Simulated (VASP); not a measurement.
Tl: single point with RPBE

The system is Tl.

```
Tl
1.0
    -4.14723    4.06681    1.68719
     4.06681   -4.14723    1.68719
     2.29955    2.29955   -1.83448
Tl
2
Cartesian
  -1.8270 6.3457 -0.1473
  -0.9646 3.1838 0.7700
```

```yaml
Program: VASP 6.6.1
Task: single point
Functional: RPBE
Potentials_or_basis: VASP PAW PBE potentials, release 64 (Tl_d)
Cutoff: 520 eV
k_mesh: 12 × 12 × 11
Occupations: fermi-dirac, width 0.1 eV
Spin: no spin polarisation
```

```yaml
Pressure: 1.9 GPa
Largest_force: 0.046 eV/Å
Band_gap_on_the_k_mesh: zero (bands 13 and 14 overlap by 5.16 eV)
```

Forces on the atoms (eV/Å):
```
Tl  -0.033  0.033  0.000
Tl   0.033 -0.033  0.000
```

Stress tensor (GPa, compression positive):
```
 1.92 -0.11  0.15
-0.11  1.92  0.15
 0.15  0.15  2.00
```

Levels at points of the mesh, in eV from the Fermi level:
| k point | band 11 | band 12 | band 13 | band 14 | band 15 | band 16 |
| --- | --- | --- | --- | --- | --- | --- |
| (0.00, 0.00, 0.00) | -9.51 | -5.44 | -2.60 | 6.39 | 8.94 | 8.98 |
| (0.50, 0.00, 0.00) | -4.97 | -3.70 | -1.53 | -0.60 | 2.81 | 3.73 |
| (0.50, 0.50, 0.00) | -8.36 | -8.15 | 2.56 | 2.74 | 7.14 | 7.87 |

Wall time 3.9 min on 1 thread of Intel(R) Xeon(R) 6975P-C (Granite Rapids) (shared host), peak memory 0.56 GiB.

Caveat: the PAW data sets were made with another functional, which shifts forces and pressure a little; spin-orbit coupling is left out, which moves the levels of the heavy elements.
